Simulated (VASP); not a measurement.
Runs of VASP 6.6.1 on CuO. The structure is that of space group P4_2/mmc (No. 131), or close to it. The cells are those of the table. 

```tsv
cell	gap on the mesh (eV)	pressure (GPa)
a = 2.975, b = 2.975, c = 5.161 Å, angles 90.0, 90.0, 89.9°, 4 atoms	none	-2.0
a = 3.002, b = 3.002, c = 5.170 Å, 4 atoms	none	-4.3
a = 2.892, b = 2.892, c = 5.139 Å, angles 90.0, 90.0, 89.9°, 4 atoms	none	6.8
a = 2.921, b = 2.921, c = 5.144 Å, angles 90.0, 90.0, 89.9°, 4 atoms	none	(a)
```

Alike in all rows: task single point; level PBE; potentials or basis VASP PAW PBE potentials, release 64 (Cu, O); no spin polarisation; k mesh 12 × 12 × 8; cutoff (eV) 520; smearing gaussian 0.05 eV.

Q: Fill in the values left out.

A: (a) 3.6.

Caveats: semilocal functionals often make such compounds metallic where correlation or magnetic order opens a gap, which also shifts bond lengths; the cell stands under pressure (at least some runs); the cell stands under tension (at least some runs).

A gap of «none» marks levels without a gap at the run's occupations.

Timing: 4 timed runs behind this (PBE single point; inputs of 4 atoms) took 2 to 4 min of wall time each, on one MPI rank of Intel Xeon 6975P-C (Granite Rapids). Launch command: `mpirun -np 1 vasp_std > vasp.out`. The hosts were shared with other jobs.
